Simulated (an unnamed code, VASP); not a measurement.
## ZnGe2N: VASP beside the unnamed code

File INCAR:

```
SYSTEM = ZnGe2N
PREC = Accurate
ENCUT = 520
EDIFF = 1E-6
ISMEAR = 0
SIGMA = 0.1
LREAL = .False.
LASPH = .True.
NELM = 100
ALGO = Normal
ISIF = 2
LWAVE = .False.
LCHARG = .False.
GGA = PE
NBANDS = 30
```

KPOINTS

```
regular mesh
0
Gamma
  6 6 4
  0 0 0
```

The input POSCAR:

```
ZnGe2N
1.0
    3.0240954200      0.0000000000      0.0000000000
    0.0000000000      3.6011707500      0.0000000000
    0.0000000000      0.0000000000      5.8026202200
Zn Ge N
1 2 1
Direct
    0.0000000000      0.0000000000      0.0000000000
    0.0000000000      0.5000000000      0.2708497900
    0.0000000000      0.5000000000      0.7291502100
    0.5000000000      0.5000000000      0.5000000000
```

Input for the unnamed code:

```yaml
crystal:
  lattice:
    - [3.02409542, 0.0, 0.0]
    - [0.0, 3.60117075, 0.0]
    - [0.0, 0.0, 5.80262022]
  atoms:
    - { symbol: Zn, position: [0.0, 0.0, 0.0] }
    - { symbol: Ge, position: [0.0, 0.5, 0.27084979] }
    - { symbol: Ge, position: [0.0, 0.5, 0.72915021] }
    - { symbol: "N", position: [0.5, 0.5, 0.5] }
basis:
  ecutwfc: 420
kpoints:
  mp_grid: { grid: [6, 6, 4] }
hamiltonian:
  xc: pbe
scf:
  occupations: { method: gaussian, width: 0.1 }
  lower_state_search: "off"
output:
  forces: true
  stress: true
  eigenvalues: true
```

Change from the starting cell: species swapped into the CuAgO2 type (Pmmm, No. 47).

Alike in both runs: task single point; functional PBE; k mesh 6 × 6 × 4; occupations gaussian, width 0.1 eV; no spin polarisation.

|  | VASP | unnamed code |
| --- | --- | --- |
| version | VASP 6.6.1 | unnamed code |
| potentials or method | VASP PAW PBE potentials, release 64 (Zn, Ge_d, N) | scalar-relativistic, plane waves, PAW |
| plane-wave cutoff (eV) | 520 | 420 |
| valence electrons in the cell | 45 | 45 |

|  | VASP | unnamed code | unnamed code less VASP |
| --- | --- | --- | --- |
| gap on the k mesh at the Fermi level (eV) | none | none | - |
| pressure (GPa) | 9.4 | 9.3 | -0.14 |
| traceless stress, the component that is largest in VASP (GPa) | -14.69 | -14.58 | +0.118 |
| rms of the force components (eV/Å) | 0.087 | 0.089 | +0.0017 |

Atom by atom the forces differ by 0.002 eV/Å (rms over components). A gap of «none» marks a metal or a gap that the smearing closes. With one functional, cell and mesh, what is left measures potentials, basis and numerics.

Time and hardware:

- unnamed code: 4.2 s of wall time on 1 thread of an Arm Neoverse V2, started by `dft run input.yaml --threads 1 --pin off --max-ram 2560MiB --backend cpu --events-out ev --progress --plain --runs-dir out`.

Each run was timed once on a host shared with other jobs, which can slow it. A time includes anything else that the run computed. The unnamed code was a development build.
